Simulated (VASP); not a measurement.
Runs of VASP 6.6.1 on Pb. The structure is that of space group Fd-3m (No. 227), or close to it. The cells are those of the table. This isn't the form of Pb at room conditions, which is fcc.

```tsv
task	level	potentials or basis	cell	cutoff (eV)	gap on the mesh (eV)	pressure (GPa)
electric field gradients	r2SCAN	VASP PAW PBE potentials, release 64 (Pb_d)	a = 4.989 Å, angles 60.0°, 2 atoms	440	none	-1.2
single point	r2SCAN	VASP PAW PBE potentials, release 64 (Pb_d)	a = 4.989 Å, angles 60.0°, 2 atoms	550	none	-1.2
electric field gradients	LDA	VASP PAW LDA potentials, release 64 (Pb_d)	a = 5.055 Å, angles 60.0°, 2 atoms	400	none	(a)
single point	PBE	VASP PAW PBE potentials, release 64 (Pb_d)	a = 4.989 Å, angles 60.0°, 2 atoms	500	none	0.0
```

Alike in all rows: no spin polarisation; k mesh 9 × 9 × 9; smearing fermi-dirac 0.05 eV.

Problem. Fill in the values left out.

Solution. (a) -3.4.

Caveats: spin-orbit coupling is left out, which moves the levels of the heavy elements; the PAW data sets were made with another functional, which shifts forces and pressure a little (at least some runs); the cell stands under tension (at least some runs).

A k mesh can miss the band edges, and the runs leave out spin-orbit coupling on Pb.

A gap of «none» marks levels without a gap at the run's occupations.

Time and hardware: 4 timed runs behind this (inputs of 2 atoms) took 16 s to 6.8 min of wall time each, on one MPI rank of Intel Xeon (Emerald Rapids) or Intel Xeon 8481C. Among them: PBE single point, 39 s; r2SCAN single point, 6.8 min. Launch command: `mpirun -np 1 vasp_std > vasp.out`. Each time covers all that its run computed. The hosts were shared with other jobs.
